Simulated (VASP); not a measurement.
# PbSe2: single point with r2SCAN

PbSe2:

```
CELL_PARAMETERS angstrom
0.00000 3.53633 3.53633
3.53633 0.00000 3.53633
3.53633 3.53633 0.00000
ATOMIC_POSITIONS crystal
Pb 0.00000 0.00000 0.00000
Se 0.25000 0.25000 0.25000
Se 0.75000 0.75000 0.75000
```

| Property | Result |
| --- | --- |
| Program | VASP 6.6.1 |
| Task | single point |
| Functional | r2SCAN |
| Potentials or basis | VASP PAW PBE potentials, release 64 (Pb_d, Se) |
| Cutoff | 550 eV |
| k mesh | 6 × 6 × 6 |
| Occupations | fermi-dirac, width 0.02 eV |
| Spin | no spin polarisation |

```
Pressure               : 0.0 GPa
Band gap on the k mesh : zero (bands 13 and 14 overlap by 1.43 eV)
```

Levels at points of the mesh, in eV from the Fermi level:
```tsv
k point	band 11	band 12	band 13	band 14	band 15	band 16
(0.00, 0.00, 0.00)	-2.27	-1.04	-1.04	-1.04	2.74	2.74
(0.50, 0.00, 0.00)	-2.47	-1.55	-1.55	0.54	4.69	4.69
(0.50, 0.50, 0.00)	-1.33	0.32	0.32	0.64	3.29	5.98
```

It took 120 s on 1 thread of Intel Xeon 8481C (shared host), peak memory 0.27 GiB.

Caveat: the structure was generated, so it needn't be the stable form of PbSe2; the PAW data sets were made with another functional, which shifts forces and pressure a little; spin-orbit coupling is left out, which moves the levels of the heavy elements.
